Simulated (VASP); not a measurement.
# BaSiGeH (P3m1) in VASP: single point with r2SCAN

Aim: the single point of BaSiGeH with r2SCAN.

All numbers are computed with VASP 6.6.1; they aren't measurements. Logs are shortened: lines on timing, memory, paths and dates and some standing lists are left out, and cuts for length are marked.

## (1) The cell of the first run

Symmetry: P3m1, No. 156, trigonal system. The conventional cell has a = 4.065 Å, b = 4.065 Å, c = 4.508 Å, α = 90.00°, β = 90.00°, γ = 120.00°. Within 3.4 Å of Ba (site symmetry 3m) lie 3 H at 2.44 Å and 6 Ge at 3.12 to 3.39 Å and 6 Si at 3.23 to 3.28 Å. Within 2.1 Å of Si (site symmetry 3m) lie 1 H at 1.55 Å. Ge (site symmetry 3m) has 3 Si at 2.36 Å and 3 H at 2.95 Å and 3 Ba at 3.12 Å within 3.2 Å. H (site symmetry 3m) has 1 Si at 1.55 Å within 2.1 Å.

## (2) Single point, r2SCAN

Input file POSCAR:

```
BaSiGeH
1.0
    2.0326824527      3.5207092837      0.0000000000
   -2.0326824527      3.5207092837      0.0000000000
    0.0000000000      0.0000000000      4.5081383993
Ba Si Ge H
1 1 1 1
Direct
    0.0000000000      0.0000000000      0.0122824200
    0.6666666667      0.6666666667      0.5193858857
    0.3333333333      0.3333333333      0.4690150392
    0.6666666667      0.6666666667      0.8642166552
```

Input file INCAR.step1:

```
SYSTEM = BaSiGeH
PREC = Accurate ; ENCUT = 550
ISMEAR = 1 ; SIGMA = 0.1823
LREAL = .FALSE. ; LASPH = .TRUE.
NELM = 120 ; NBANDS = 22
GGA = PE ; ALGO = Normal
EDIFF = 1E-5 ; LWAVE = .TRUE.
LCHARG = .FALSE. ; GGA_COMPAT = .FALSE.
```

Input file INCAR.step2:

```
SYSTEM = BaSiGeH
PREC = Accurate ; ENCUT = 550
EDIFF = 1E-6 ; ISMEAR = 1
SIGMA = 0.1823 ; LREAL = .FALSE.
LASPH = .TRUE. ; NELM = 120
ALGO = Normal ; ISIF = 2
LWAVE = .FALSE. ; LCHARG = .FALSE.
METAGGA = R2SCAN ; LMIXTAU = .TRUE.
NBANDS = 22 ; ISTART = 1
GGA_COMPAT = .FALSE.
```

Input file KPOINTS:

```
Automatic mesh
0
G
  8 8 6
  0 0 0
```

Potentials or basis: VASP PAW PBE potentials, release 64 (Ba_sv, Si, Ge_d, H).

On the command line:

```bash
cat potpaw_PBE.64/Ba_sv/POTCAR potpaw_PBE.64/Si/POTCAR potpaw_PBE.64/Ge_d/POTCAR potpaw_PBE.64/H/POTCAR > POTCAR
cp INCAR.step1 INCAR
mpirun -np 1 vasp_std > vasp.out
cp INCAR.step2 INCAR
mpirun -np 1 vasp_std > vasp.out
```

OUTCAR:

```text
SYSTEM = BaSiGeH
   PREC = Accurate
   ENCUT = 550
   EDIFF = 1E-6
   ISMEAR = 1
   LREAL = .FALSE.
   LASPH = .TRUE.
   NELM = 120
   ISIF = 2
   METAGGA = R2SCAN
   ISTART = 1

 ion  position               nearest neighbor table
   1  0.000  0.000  0.012-   4 2.44   4 2.44   4 2.44   3 3.12   3 3.12   3 3.12   2 3.23   2 3.23
                             2 3.23   2 3.28   2 3.28   2 3.28   3 3.39   3 3.39   3 3.39
   2  0.667  0.667  0.519-   4 1.55   3 2.36   3 2.36   3 2.36   1 3.23   1 3.23   1 3.23   1 3.28
                             1 3.28   1 3.28
   3  0.333  0.333  0.469-   2 2.36   2 2.36   2 2.36   1 3.12   1 3.12   1 3.12   1 3.39   1 3.39
                             1 3.39
   4  0.667  0.667  0.864-   2 1.55   1 2.44   1 2.44   1 2.44

  LATTYP: Found a hexagonal cell.
 ALAT       =     4.0653649054
 C/A-ratio  =     1.1089135918

  Lattice vectors:

 A1 = (   2.0326824527,  -3.5207092837,   0.0000000000)
 A2 = (   2.0326824527,   3.5207092837,   0.0000000000)
 A3 = (   0.0000000000,   0.0000000000,   4.5081383993)

Analysis of symmetry for initial positions (statically):
=====================================================================
 Subroutine PRICEL returns:
 Original cell was already a primitive cell.

 Routine SETGRP: Setting up the symmetry group for a
 hexagonal supercell.

 Subroutine GETGRP returns: Found  6 space group operations
 (whereof  6 operations were pure point group operations)
 out of a pool of 24 trial point group operations.

The static configuration has the point symmetry C_3v.

Analysis of symmetry for dynamics (positions and initial velocities):
=====================================================================
 Subroutine PRICEL returns:
 Original cell was already a primitive cell.

 Routine SETGRP: Setting up the symmetry group for a
 hexagonal supercell.

 Subroutine GETGRP returns: Found  6 space group operations
 (whereof  6 operations were pure point group operations)
 out of a pool of 24 trial point group operations.

The dynamic configuration has the point symmetry C_3v.

 Subroutine INISYM returns: Found  6 space group operations
 (whereof  6 operations are pure point group operations),
 and found     1 'primitive' translations

----------------------------------------------------------------------------------------

                                     Primitive cell

  volume of cell :      64.5248

  direct lattice vectors                    reciprocal lattice vectors
     2.032682453  3.520709284  0.000000000     0.245980379  0.142016838  0.000000000
    -2.032682453  3.520709284  0.000000000    -0.245980379  0.142016838  0.000000000
     0.000000000  0.000000000  4.508138399     0.000000000  0.000000000  0.221821051

  length of vectors
     4.065364905  4.065364905  4.508138399     0.284033676  0.284033676  0.221821051

  position of ions in fractional coordinates (direct lattice)
     0.000000000  0.000000000  0.012282420
     0.666666667  0.666666667  0.519385886
     0.333333333  0.333333333  0.469015039
     0.666666667  0.666666667  0.864216655

  ion indices of the primitive-cell ions
   primitive index   ion index
                 1           1
                 2           2
                 3           3
                 4           4

----------------------------------------------------------------------------------------

 KPOINTS: Automatic mesh

Automatic generation of k-mesh.
 Grid dimensions read from file:
 generate k-points for:    8    8    6

 Generating k-lattice:

  Cartesian coordinates                     Fractional coordinates (reciprocal lattice)
     0.030747547  0.017752105  0.000000000     0.125000000  0.000000000  0.000000000
    -0.030747547  0.017752105  0.000000000     0.000000000  0.125000000  0.000000000
     0.000000000  0.000000000  0.036970175     0.000000000  0.000000000  0.166666667

  Length of vectors
     0.035504210  0.035504210  0.036970175

  Shift w.r.t. Gamma in fractional coordinates (k-lattice)
     0.000000000  0.000000000  0.000000000

 Subroutine IBZKPT returns following result:
 ===========================================

 Found     50 irreducible k-points:

 Following reciprocal coordinates:
            Coordinates               Weight
  0.000000  0.000000  0.000000      1.000000
  0.125000 -0.000000  0.000000      6.000000
  0.250000 -0.000000  0.000000      6.000000
  0.375000  0.000000  0.000000      6.000000
  0.500000 -0.000000  0.000000      3.000000
  0.250000  0.125000  0.000000      6.000000
[... 16 lines left out ...]
  0.375000  0.500000  0.166667     12.000000
  0.500000  0.250000  0.166667     12.000000
 [... further k-points ...]
   k-points           NKPTS =     50   k-points in BZ     NKDIM =     50   number of bands    NBANDS=     22
   number of dos      NEDOS =    301   number of ions     NIONS =      4
   total plane-waves  NPLWV =  36864
   dimension x,y,z NGX =    32 NGY =   32 NGZ =   36
   dimension x,y,z NGXF=    64 NGYF=   64 NGZF=   72
   ions per type =               1   1   1   1
   NGX,Y,Z   is equivalent  to a cutoff of  13.09, 13.09, 13.28 a.u.
   NGXF,Y,Z  is equivalent  to a cutoff of  26.17, 26.17, 26.55 a.u.
 SYSTEM =  BaSiGeH
   PREC   = accura    normal or accurate (medium, high low for compatibility)
   ISTART =      1    job   : 0-new  1-cont  2-samecut
   ICHARG =      0    charge: 1-file 2-atom 10-const
   ISPIN  =      1    spin polarized calculation?
   LNONCOLLINEAR =      F non collinear calculations
   LSORBIT =      F    spin-orbit coupling
   LASPH  =      T    aspherical Exc in radial PAW
   ENCUT  =  550.0 eV  40.42 Ry    6.36 a.u.   7.77  7.77  8.62*2*pi/ulx,y,z
   NELM   =    120;   NELMIN=  2; NELMDL=  0     # of ELM steps
   EDIFF  = 0.1E-05   stopping-criterion for ELM
   LREAL  =      F    real-space projection
   EDIFFG = 0.1E-04   stopping-criterion for IOM
   NSW    =      0    number of steps for IOM
   IBRION =     -1    ionic relax: 0-MD 1-quasi-New 2-CG
   NFREE  =      0    steps in history (QN), initial steepest desc. (CG)
   ISIF   =      2    stress and relaxation
   ISYM   =      2    0-nonsym 1-usesym 2-fastsym
   POTIM  = 0.5000    time-step for ionic-motion
   TEBEG  =    0.0;   TEEND  =   0.0 temperature during run
   PSTRESS=    0.0 pullay stress
   NELECT =      29.0000    total number of electrons
   NUPDOWN=      -1.0000    fix difference up-down
   EMIN   =  10.00;   EMAX   =-10.00  energy-range for DOS
   EFERMI =   0.00;   METHOD = LEGACY
   ISMEAR =     1;   SIGMA  =   0.18  broadening in eV -4-tet -1-fermi 0-gaus
   EFERMI_NEDOS =   21; number of points for ismear=-14 and -15
   IALGO  =     38    algorithm
   IMIX   =      4    mixing-type and parameters
     AMIX     =   0.40;   BMIX     =  1.00
     AMIX_MAG =   1.60;   BMIX_MAG =  1.00
  volume/ion in A,a.u.               =      16.13       108.86
  Fermi-wavevector in a.u.,A,eV,Ry     =   1.254003  2.369722 21.395476  1.572523
  Thomas-Fermi vector in A             =   2.387829
   LORBIT       =      0    0 simple, 1 ext, 2 COOP (PROOUT), +10 PAW based schemes
   METAGGA = R2SCAN    functional components
   LHFCALC =     F    Hartree Fock is set to
   AEXX    =    0.0000 exact exchange contribution
   IVDW    =     0    specifies the selected vdW correction
   LEPSILON=     F    determine dielectric tensor
   LRPA    =     F    only Hartree local field effects (RPA)
 non-spin polarized calculation
 Methfessel and Paxton  Order N= 1 SIGMA  =   0.18
  energy-cutoff  :      550.00
  volume of cell :       64.52
 maximum number of plane-waves:      1919
   NGX = 15   NGY = 15   NGZ = 17

 number of electron      28.9999999 magnetization

 Free energy of the ion-electron system (eV)
  ---------------------------------------------------
  ext. energy  EPLUGINS =         0.00000000
  ---------------------------------------------------
  free energy    TOTEN  =       -52.87618884 eV

  energy without entropy =      -52.87505066  energy(sigma->0) =      -52.87580944

 E-fermi :   6.9128     XC(G=0): -11.4201

 val. band max:        6.9053515808   @ k =   0.3750   0.3750   0.3333
 cond. band min:       6.9263258019   @ k =   0.3750   0.1250   0.3333
 fundamental gap:      0.0209742211
 Fermi energy:         6.9127934422

 k-point     1 :       0.0000    0.0000    0.0000
  band No.  band energies     occupation
      1     -21.8208      2.00000
      2     -18.5866      2.00000
      3     -18.5866      2.00000
      4     -18.4676      2.00000
      5     -18.4676      2.00000
      6     -18.4563      2.00000
[... 14 lines left out ...]
     21      11.2313      0.00000
     22      11.2313      0.00000

 k-point     2 :       0.1250   -0.0000    0.0000
  band No.  band energies     occupation
      1     -21.8015      2.00000
      2     -18.5866      2.00000
      3     -18.5851      2.00000
      4     -18.4683      2.00000
      5     -18.4678      2.00000
      6     -18.4552      2.00000
[... 14 lines left out ...]
     21      11.4797      0.00000
     22      11.6871      0.00000

 k-point     3 :       0.2500   -0.0000    0.0000
  band No.  band energies     occupation
      1     -21.7543      2.00000
      2     -18.5867      2.00000
      3     -18.5815      2.00000
      4     -18.4699      2.00000
      5     -18.4681      2.00000
      6     -18.4528      2.00000
[... 14 lines left out ...]
     21      12.8341      0.00000
     22      13.1362      0.00000
[... 476 lines left out ...]
 k-point    23 :       0.3750    0.5000    0.1667
  band No.  band energies     occupation
      1     -21.6815      2.00000
      2     -18.5862      2.00000
      3     -18.5771      2.00000
      4     -18.4705      2.00000
      5     -18.4688      2.00000
      6     -18.4489      2.00000
[... 14 lines left out ...]
     21      14.0304      0.00000
     22      15.1650      0.00000

 k-point    24 :       0.5000    0.2500    0.1667
  band No.  band energies     occupation
      1     -21.6815      2.00000
      2     -18.5853      2.00000
      3     -18.5779      2.00000
      4     -18.4707      2.00000
      5     -18.4686      2.00000
      6     -18.4489      2.00000
[... 14 lines left out ...]
     21      14.1667      0.00000
     22      14.7384      0.00000

 [... further k-points ...]

------------------------ aborting loop because EDIFF is reached ----------------------------------------

  FORCE on cell =-STRESS in cart. coord.  units (eV):
  Direction    XX          YY          ZZ          XY          YZ          ZX
  --------------------------------------------------------------------------------------
  -------------------------------------------------------------------------------------
  Total        8.7016512      8.7016512      8.5236871      0.0000000      0.0000000      0.0000000
  in kB      216.0654439    216.0654439    211.6465243      0.0000000      0.0000000      0.0000000
  external PRESSURE =     214.5924707 kB  Pullay stress =       0.0000000 kB

 VOLUME and BASIS-vectors are now :
 -----------------------------------------------------------------------------
  energy-cutoff  :      550.00
  volume of cell :       64.52
      direct lattice vectors                 reciprocal lattice vectors
     2.032682453  3.520709284  0.000000000     0.245980379  0.142016838  0.000000000
    -2.032682453  3.520709284  0.000000000    -0.245980379  0.142016838  0.000000000
     0.000000000  0.000000000  4.508138399     0.000000000  0.000000000  0.221821051

 POSITION                                       TOTAL-FORCE (eV/Angst)
 -----------------------------------------------------------------------------------
      0.00000      0.00000      0.05537        -0.000000     -0.000000     -0.046463
      0.00000      4.69428      2.34146        -0.000000     -0.000000      0.053570
      0.00000      2.34714      2.11438         0.000000      0.000000      0.061398
      0.00000      4.69428      3.89601        -0.000000     -0.000000     -0.068505
 -----------------------------------------------------------------------------------
    total drift:                                0.000000      0.000002      0.004452

  FREE ENERGIE OF THE ION-ELECTRON SYSTEM (eV)
  ---------------------------------------------------
  free  energy   TOTEN  =       -52.8761888355 eV

  energy  without entropy=      -52.8750506637  energy(sigma->0) =      -52.87580944
```

Wall time 5 min (1 thread of Intel Xeon Platinum 8259CL at 2.50GHz (Skylake/Cascade Lake), shared host); peak memory 0.26 GiB.

What came out:

| Property | Result |
| --- | --- |
| Free energy | -52.8762 eV |
| Pressure | 21.5 GPa |
| Largest force | 0.069 eV/Å |
| Band gap on the k mesh | zero (an odd number of electrons rules out a gap without spin polarisation) |

Forces in eV/Å, atoms in the order of the input:
```
Ba   0.000  0.000 -0.046
Si   0.000  0.000  0.054
Ge   0.000  0.000  0.061
H    0.000  0.000 -0.069
```

Caveat: the cell stands under pressure; the PAW data sets were made with another functional, which shifts forces and pressure a little; spin-orbit coupling is left out, which moves the levels of the heavy elements; an odd number of electrons without spin polarisation forces a metal; a magnetic or distorted state may lie lower.

The gap in the log of VASP goes by the Fermi energy; the results here count the filled bands.